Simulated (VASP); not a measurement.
# Li2AlO in VASP: notebook

Li2AlO is run at these levels: PBE; tasks: single point.

All numbers are computed with VASP 6.6.1; they aren't measurements. Logs are shortened: lines on timing, memory, paths and dates and some standing lists are left out, and cuts for length are marked.

**1. The cell of the first run**

Symmetry: P-3m1, No. 164, trigonal system. Conventional cell: a = 3.046 Å, b = 3.046 Å, c = 12.226 Å, α = 90.00°, β = 90.00°, γ = 120.00°. Within 2.5 Å of Li (site symmetry 3m) lie 4 O at 1.88 to 2.10 Å and 6 Li at 2.26 Å. Within 2.5 Å of Li (site symmetry 3m) lie 3 O at 1.91 Å and 3 Li at 2.26 Å. Within 3.8 Å of Al (site symmetry 3m) lie 9 Al at 2.85 to 3.05 Å and 3 Li at 3.35 Å. Within 2.5 Å of O (site symmetry 3m) lie 7 Li at 1.88 to 2.10 Å.

**2. Single point, PBE**

Contents of INCAR:

```
ALGO = Normal ; EDIFF = 1E-6
ENCUT = 750 ; GGA = PE
GGA_COMPAT = F ; ISIF = 2
ISMEAR = 0 ; LASPH = T
LCHARG = F ; LREAL = F
LWAVE = F ; NBANDS = 25
NELM = 120 ; PREC = Accurate
SIGMA = 0.2
```

Contents of KPOINTS:

```
k-points
0
Gamma
  6 6 2
```

Contents of POSCAR:

```
Li2AlO
1.0
    3.0459252112      0.0000000000      0.0000000000
   -1.5229626056      2.6378486109      0.0000000000
    0.0000000000      0.0000000000     12.2257554207
Li Al O
4 2 2
Direct
    0.6666666667      0.3333333333      0.9417922580
    0.0000000000      0.0000000000      0.8252511398
    0.3333333333      0.6666666667      0.0582077420
    0.0000000000      0.0000000000      0.1747488602
    0.3333333333      0.6666666667      0.4081618992
    0.6666666667      0.3333333333      0.5918381008
    0.3333333333      0.6666666667      0.8864026913
    0.6666666667      0.3333333333      0.1135973087
```

Potentials or basis: VASP PAW PBE potentials, release 64 (Li_sv, Al, O).

On the command line:

```
$ cat potpaw_PBE.64/Li_sv/POTCAR potpaw_PBE.64/Al/POTCAR potpaw_PBE.64/O/POTCAR > POTCAR
$ mpirun -np 1 vasp_std > vasp.out
```

OUTCAR:

```text
EDIFF = 1E-6
   ENCUT = 750
   GGA = PE
   ISIF = 2
   ISMEAR = 0
   LASPH = T
   LREAL = F
   NELM = 120
   PREC = Accurate

 ion  position               nearest neighbor table
   1  0.667  0.333  0.942-   7 1.88   7 1.88   7 1.88   8 2.10   3 2.26   3 2.26   3 2.26   2 2.26
                             2 2.26   2 2.26
   2  0.000  0.000  0.825-   7 1.91   7 1.91   7 1.91   1 2.26   1 2.26   1 2.26
   3  0.333  0.667  0.058-   8 1.88   8 1.88   8 1.88   7 2.10   1 2.26   1 2.26   1 2.26   4 2.26
                             4 2.26   4 2.26
   4  0.000  0.000  0.175-   8 1.91   8 1.91   8 1.91   3 2.26   3 2.26   3 2.26
   5  0.333  0.667  0.408-   6 2.85   6 2.85   6 2.85
   6  0.667  0.333  0.592-   5 2.85   5 2.85   5 2.85
   7  0.333  0.667  0.886-   1 1.88   1 1.88   1 1.88   2 1.91   2 1.91   2 1.91   3 2.10
   8  0.667  0.333  0.114-   3 1.88   3 1.88   3 1.88   4 1.91   4 1.91   4 1.91   1 2.10

  LATTYP: Found a hexagonal cell.
 ALAT       =     3.0459252112
 C/A-ratio  =     4.0138068314

  Lattice vectors:

 A1 = (   3.0459252112,   0.0000000000,   0.0000000000)
 A2 = (  -1.5229626056,   2.6378486109,   0.0000000000)
 A3 = (   0.0000000000,   0.0000000000,  12.2257554207)

Analysis of symmetry for initial positions (statically):
=====================================================================
 Subroutine PRICEL returns:
 Original cell was already a primitive cell.

 Routine SETGRP: Setting up the symmetry group for a
 hexagonal supercell.

 Subroutine GETGRP returns: Found 12 space group operations
 (whereof 12 operations were pure point group operations)
 out of a pool of 24 trial point group operations.

The static configuration has the point symmetry D_3d.

Analysis of symmetry for dynamics (positions and initial velocities):
=====================================================================
 Subroutine PRICEL returns:
 Original cell was already a primitive cell.

 Routine SETGRP: Setting up the symmetry group for a
 hexagonal supercell.

 Subroutine GETGRP returns: Found 12 space group operations
 (whereof 12 operations were pure point group operations)
 out of a pool of 24 trial point group operations.

The dynamic configuration has the point symmetry D_3d.

 Subroutine INISYM returns: Found 12 space group operations
 (whereof 12 operations are pure point group operations),
 and found     1 'primitive' translations

----------------------------------------------------------------------------------------

                                     Primitive cell
[... 99 lines left out ...]
   ISYM   =      2    0-nonsym 1-usesym 2-fastsym
   POTIM  = 0.5000    time-step for ionic-motion
   TEBEG  =    0.0;   TEEND  =   0.0 temperature during run
   PSTRESS=    0.0 pullay stress
   NELECT =      30.0000    total number of electrons
   NUPDOWN=      -1.0000    fix difference up-down
   EMIN   =  10.00;   EMAX   =-10.00  energy-range for DOS
   EFERMI =   0.00;   METHOD = LEGACY
   ISMEAR =     0;   SIGMA  =   0.20  broadening in eV -4-tet -1-fermi 0-gaus
   EFERMI_NEDOS =   21; number of points for ismear=-14 and -15
   IALGO  =     38    algorithm
   IMIX   =      4    mixing-type and parameters
     AMIX     =   0.40;   BMIX     =  1.00
     AMIX_MAG =   1.60;   BMIX_MAG =  1.00
  volume/ion in A,a.u.               =      12.28        82.86
  Fermi-wavevector in a.u.,A,eV,Ry     =   1.102471  2.083367 16.537082  1.215441
  Thomas-Fermi vector in A             =   2.238914
   LORBIT       =      0    0 simple, 1 ext, 2 COOP (PROOUT), +10 PAW based schemes
   GGA     = PE    functional components
   LHFCALC =     F    Hartree Fock is set to
   AEXX    =    0.0000 exact exchange contribution
   IVDW    =     0    specifies the selected vdW correction
   LEPSILON=     F    determine dielectric tensor
   LRPA    =     F    only Hartree local field effects (RPA)
 non-spin polarized calculation
 Gauss-broadening in eV      SIGMA  =   0.20
  energy-cutoff  :      750.00
  volume of cell :       98.23
 maximum number of plane-waves:      4604
 NGX is ok and might be reduce to    28
   NGX = 13   NGY = 13   NGZ = 55

 number of electron      29.9999997 magnetization

 Free energy of the ion-electron system (eV)
  ---------------------------------------------------
  ext. energy  EPLUGINS =         0.00000000
  ---------------------------------------------------
  free energy    TOTEN  =       -34.78741365 eV

  energy without entropy =      -34.75720611  energy(sigma->0) =      -34.77230988

 E-fermi :   2.9473     XC(G=0):  -9.1820

 val. band max:        2.8307356283   @ k =   0.0000   0.0000   0.5000
 cond. band min:       2.9620556118   @ k =   0.1667   0.1667   0.5000
 fundamental gap:      0.1313199836
 Fermi energy:         2.9472723406

 k-point     1 :       0.0000    0.0000    0.0000
  band No.  band energies     occupation
      1     -40.2782      2.00000
      2     -40.2663      2.00000
      3     -39.8810      2.00000
      4     -39.6925      2.00000
      5     -12.8161      2.00000
      6     -12.7279      2.00000
[... 381 lines left out ...]
     24      11.6291      0.00000
     25      12.1880      0.00000

------------------------ aborting loop because EDIFF is reached ----------------------------------------

  FORCE on cell =-STRESS in cart. coord.  units (eV):
  Direction    XX          YY          ZZ          XY          YZ          ZX
  --------------------------------------------------------------------------------------
  -------------------------------------------------------------------------------------
  Total       -0.0690987     -0.0690987      0.2146424      0.0000000     -0.0000000      0.0000000
  in kB       -1.1270309     -1.1270309      3.5009125      0.0000000     -0.0000000      0.0000000
  external PRESSURE =       0.4156169 kB  Pullay stress =       0.0000000 kB

 VOLUME and BASIS-vectors are now :
 -----------------------------------------------------------------------------
  energy-cutoff  :      750.00
  volume of cell :       98.23
      direct lattice vectors                 reciprocal lattice vectors
     3.045925211  0.000000000  0.000000000     0.328307470  0.189548406  0.000000000
    -1.522962606  2.637848611  0.000000000     0.000000000  0.379096812  0.000000000
     0.000000000  0.000000000 12.225755421     0.000000000  0.000000000  0.081794537

 POSITION                                       TOTAL-FORCE (eV/Angst)
 -----------------------------------------------------------------------------------
      1.52296      0.87928     11.51412        -0.000000     -0.000000      0.023427
      0.00000      0.00000     10.08932         0.000000      0.000000     -0.036414
     -0.00000      1.75857      0.71163         0.000000      0.000000     -0.023427
      0.00000      0.00000      2.13644         0.000000      0.000000      0.036414
     -0.00000      1.75857      4.99009         0.000000     -0.000000     -0.000182
      1.52296      0.87928      7.23567         0.000000      0.000000      0.000182
     -0.00000      1.75857     10.83694        -0.000000      0.000000     -0.016948
      1.52296      0.87928      1.38881         0.000000     -0.000000      0.016948
 -----------------------------------------------------------------------------------
    total drift:                                0.000000     -0.000000      0.000000

  FREE ENERGIE OF THE ION-ELECTRON SYSTEM (eV)
  ---------------------------------------------------
  free  energy   TOTEN  =       -34.7874136515 eV

  energy  without entropy=      -34.7572061088  energy(sigma->0) =      -34.77230988
```

OSZICAR:

```text
N       E                     dE             d eps       ncg     rms          rms(c)
DAV:   1     0.223779420758E+03    0.22378E+03   -0.16265E+04   700   0.156E+03
DAV:   2    -0.137048105008E+02   -0.23748E+03   -0.22291E+03   848   0.353E+02
DAV:   3    -0.388561234018E+02   -0.25151E+02   -0.24841E+02  1083   0.897E+01
DAV:   4    -0.434251990625E+02   -0.45691E+01   -0.45192E+01  1208   0.284E+01
DAV:   5    -0.435549723547E+02   -0.12977E+00   -0.12974E+00   959   0.576E+00    0.130E+01
DAV:   6    -0.352837677333E+02    0.82712E+01   -0.43184E+01   850   0.231E+01    0.451E+00
DAV:   7    -0.351468564083E+02    0.13691E+00   -0.37116E+00   998   0.735E+00    0.331E+00
DAV:   8    -0.348396771327E+02    0.30718E+00   -0.12981E+00   854   0.674E+00    0.135E+00
DAV:   9    -0.347914006192E+02    0.48277E-01   -0.35433E-01   926   0.301E+00    0.536E-01
DAV:  10    -0.348137652958E+02   -0.22365E-01   -0.21062E-01   835   0.170E+00    0.697E-01
DAV:  11    -0.347908780174E+02    0.22887E-01   -0.38580E-02   865   0.929E-01    0.248E-01
DAV:  12    -0.347911314798E+02   -0.25346E-03   -0.41253E-02   955   0.807E-01    0.362E-01
DAV:  13    -0.347873838331E+02    0.37476E-02   -0.11674E-02   845   0.419E-01    0.460E-02
DAV:  14    -0.347874133900E+02   -0.29557E-04   -0.79676E-04   842   0.127E-01    0.248E-02
DAV:  15    -0.347874163832E+02   -0.29933E-05   -0.12628E-04   910   0.570E-02    0.164E-02
DAV:  16    -0.347874140723E+02    0.23110E-05   -0.43028E-05   837   0.331E-02    0.681E-03
DAV:  17    -0.347874136515E+02    0.42076E-06   -0.59090E-06   801   0.133E-02
   1 F= -.34787414E+02 E0= -.34772310E+02  d E =-.302075E-01
```

stdout:

```text
POSCAR found type information on POSCAR LiAlO
 POSCAR found :  3 types and       8 ions
 scaLAPACK will be used
 LDA part: xc-table for (Slater+PW92), standard interpolation
 POSCAR, INCAR and KPOINTS ok, starting setup
 FFT: planning ... GRIDC
 FFT: planning ... GRID_SOFT
 FFT: planning ... GRID
 WAVECAR not read
 entering main loop
```

Run time: 66 s. Hardware: 1 thread of Intel Xeon 8481C, shared host; peak memory 0.29 GiB.

What came out:

| Property | Result |
| --- | --- |
| Free energy | -34.7874 eV |
| Pressure | 0.0 GPa |
| Largest force | 0.036 eV/Å |
| Band gap on the k mesh | zero (bands 15 and 16 overlap by 0.73 eV) |

Forces in eV/Å, atoms in the order of the input:
```
Li   0.000  0.000  0.023
Li   0.000  0.000 -0.036
Li   0.000  0.000 -0.023
Li   0.000  0.000  0.036
Al   0.000  0.000  0.000
Al   0.000  0.000  0.000
O    0.000  0.000 -0.017
O    0.000  0.000  0.017
```

Caveat: the k points lie up to 0.40 Å⁻¹ apart, too coarse for converged energies and pressures of a metal.

[end of part 1 of 2]

The gap in the log of VASP goes by the Fermi energy; the results here count the filled bands.